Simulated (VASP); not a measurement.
## MgAu: single point with PBE

The system is MgAu, a sheet with vacuum.

```
Mg Au
1.0
     3.27354    0.00000    0.00000
     0.00000    3.27354    0.00000
     0.00000    0.00000   16.00000
Mg Au
1 1
Direct
  0.50000 0.50000 0.55115
  0.00000 0.00000 0.44885
```

```
Program             : VASP 6.6.1
Task                : single point
Functional          : PBE
Potentials or basis : VASP PAW PBE potentials, release 64 (Mg, Au)
Cutoff              : 520 eV
k mesh              : 6 × 6 × 1
Occupations         : gaussian, width 0.1 eV
Spin                : no spin polarisation
```

* Largest force: 0.871 eV/Å
* Band gap on the k mesh: zero (an odd number of electrons rules out a gap without spin polarisation)

Forces on the atoms (eV/Å):
```
Mg   0.000  0.000 -0.871
Au   0.000  0.000  0.871
```

Levels at points of the mesh, in eV from the Fermi level:
```csv
k point,band 5,band 6,band 7,band 8,band 9,band 10
"(0.00, 0.00, 0.00)",-3.19,-2.81,-1.57,1.53,3.67,4.53
"(0.50, 0.00, 0.00)",-3.10,-1.31,-1.15,1.62,1.77,4.95
"(0.50, 0.50, 0.00)",-2.22,1.29,1.49,1.49,3.65,5.10
```

Run time: 44 s on 1 thread of Intel(R) Xeon(R) Processor (Emerald Rapids) (shared host), peak memory 0.25 GiB.

Caveat: spin-orbit coupling is left out, which moves the levels of the heavy elements.
